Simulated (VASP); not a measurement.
Here is a VASP 6.6.1 calculation.

INCAR

```
PREC = Accurate
ENCUT = 550
EDIFF = 1E-6
ISMEAR = 0
SIGMA = 0.15
LREAL = False
LASPH = True
NELM = 120
ALGO = Normal
ISIF = 2
LWAVE = False
LCHARG = False
GGA = PS
IVDW = 12
NBANDS = 27
GGA_COMPAT = False
```

KPOINTS

```
Automatic mesh
0
Gamma
  18 18 10
```

File POSCAR:

```
Hg
1.0
    2.9964000000      0.0000000000      0.0000000000
   -1.4982000000      2.5949585199      0.0000000000
    0.0000000000      0.0000000000      5.7834000000
Hg
2
Direct
    0.6666666667      0.3333333333      0.7500000000
    0.3333333333      0.6666666667      0.2500000000
```

Potentials or basis: VASP PAW PBE potentials, release 64 (Hg_sv_GW).

Command:

```console
$ cat potpaw_PBE.64/Hg_sv_GW/POTCAR > POTCAR
$ mpirun -np 1 vasp_std > vasp.out
```

Question: Estimate the dispersion energy per atom.

Answer: -0.445 eV.

Question: What does it give for the band gap on the k mesh?

Answer: Zero (bands 20 and 21 overlap by 3.08 eV).

Stress tensor (GPa, compression positive):
```
-0.64  0.00  0.00
 0.00 -0.64  0.00
 0.00  0.00 -2.89
```

Caveat: the PAW data sets were made with another functional, which shifts forces and pressure a little; spin-orbit coupling is left out, which moves the levels of the heavy elements.

The PBEsol+D3(BJ) single point behind this (2 atoms in its input) needed 2.7 min (wall time) on one MPI rank of Intel Xeon Platinum 8259CL (Skylake/Cascade Lake). The host was shared, so the time is rough.
